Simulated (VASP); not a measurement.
Here is a VASP 6.6.1 calculation.

Contents of INCAR:

```
SYSTEM = ScAlN2
PREC     = Accurate       ! precision mode
ENCUT    = 1330           ! plane-wave cutoff, eV
EDIFF    = 1E-7           ! SCF threshold, eV
ISMEAR   = 0              ! smearing method
SIGMA    = 0.1            ! smearing width, eV
LREAL    = .FALSE.        ! projectors in reciprocal space
LASPH    = .TRUE.         ! aspherical terms in the spheres
NELM     = 120            ! most SCF steps
ALGO     = Normal         ! electronic algorithm
ISIF     = 3              ! what is computed and relaxed
LWAVE    = .FALSE.        ! write WAVECAR
LCHARG   = .FALSE.        ! write CHGCAR
GGA      = PE             ! functional
IBRION   = 2              ! ionic algorithm
NSW      = 90             ! ionic steps
EDIFFG   = -0.04          ! ionic threshold
GGA_COMPAT= .FALSE.      
NELMIN   = 4
```

File KPOINTS:

```
regular mesh
0
G
  6 6 4
  0 0 0
```

The input POSCAR:

```
ScAlN2
1.0
    3.8730378000      0.0000000000      0.0000000000
   -1.9365189000      3.3541491200      0.0000000000
    0.0000000000      0.0000000000      4.3544410400
Sc Al N
1 1 2
Direct
    0.0000000000      0.0000000000      0.5000000000
    0.0000000000      0.0000000000      0.0000000000
    0.3333333300      0.6666666700      0.5000000000
    0.6666666700      0.3333333300      0.5000000000
```

Potentials or basis: VASP PAW PBE potentials, release 64 (Sc_sv, Al, N_h).

Command:

```console
$ cat potpaw_PBE.64/Sc_sv/POTCAR potpaw_PBE.64/Al/POTCAR potpaw_PBE.64/N_h/POTCAR > POTCAR
$ mpirun -np 1 vasp_std > vasp.out
```

(1) Predict the relaxed cell.

(2) Estimate the relaxed volume.

(3) Predict the band gap on the k mesh.

(4) Predict the space group after relaxing (to 0.1 Å).

Results:

(1) a = 3.766 Å, b = 3.766 Å, c = 5.915 Å, α = 90.00°, β = 90.00°, γ = 120.00°.

(2) 18.16 Å³/atom.

(3) zero (bands 12 and 13 overlap by 1.65 eV).

(4) P6/mmm (No. 191).

Caveat: the k points lie up to 0.32 Å⁻¹ apart in the final cell, too coarse for converged energies and pressures of a metal; the volume moved by over 15 % at a fixed basis, so the end points are rough.

Run time: the PBE cell relaxation behind this (4 atoms in its input) took 3.3 min of wall time on one MPI rank of Intel Xeon Platinum 8488C (Sapphire Rapids). The host was shared with other jobs, which can slow a run.
